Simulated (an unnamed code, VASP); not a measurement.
## One calculation of Ca2HfH8, two programs

```
Ca Hf H
1.0
     3.54110   -3.58843    0.00000
     3.54110    3.58843    0.00000
     0.00000    0.00000    7.10312
Ca Hf H
2 1 8
Direct
  0.00000 0.00000 0.00489
  0.50000 0.50000 0.24984
  0.00000 0.00000 0.51641
  0.70254 0.29746 0.02972
  0.74953 0.25047 0.43694
  0.29746 0.70254 0.02972
  0.25047 0.74953 0.43694
  0.81942 0.81942 0.29851
  0.82342 0.82342 0.72426
  0.18058 0.18058 0.29851
  0.17658 0.17658 0.72426
```

Change from the starting cell: ordered mixture with vacancies on the cation sites of rutile (Cmm2, No. 35).

Alike in both runs: functional PBE; k mesh 4 × 4 × 4; occupations gaussian, width 0.1 eV; no spin polarisation.

The unnamed code relaxed the structure, and its values are those at the end. VASP's run is a single point on that final structure, the one shown.

```csv
,VASP,unnamed code
version,VASP 6.6.1,unnamed code
potentials or method,"VASP PAW PBE potentials, release 64 (Ca_sv, Hf_pv, H)","scalar-relativistic, plane waves, PAW"
plane-wave cutoff (eV),520,420
valence electrons in the cell,38,54
```

The unnamed code gave:

* gap on the k mesh at the Fermi level (eV): 1.15
* least direct gap on the mesh (eV): 1.15
* pressure (GPa): 0.0
* rms of the force components (eV/Å): 0.008

Q: Which values does VASP return?

A: gap on the k mesh at the Fermi level (eV): 1.14; least direct gap on the mesh (eV): 1.14; pressure (GPa): -0.1; rms of the force components (eV/Å): 0.013.

VASP's potentials hold 38 valence electrons a cell and the unnamed code's 54, so a difference there can come from the potentials and not from the codes.

Spin-orbit coupling is off throughout.

Time and hardware:

|  | unnamed code | VASP |
| --- | --- | --- |
| wall time | 287 s | not given |
| run on | 1 thread | 1 core |
| processor | Arm Neoverse N1 | Intel Xeon Platinum 8488C (Sapphire Rapids) |
| launch command | `dft run input.yaml --threads 1 --pin off --max-ram 2560MiB --backend cpu --events-out ev --progress --plain --runs-dir out` | `mpirun -np 1 vasp_std > vasp.out` |

Each time is that of a single run on a host shared with other jobs, which can slow it. The unnamed code's time covers its whole relaxation, of 13 steps. The unnamed code was a development build. These times show the scale of the cost.
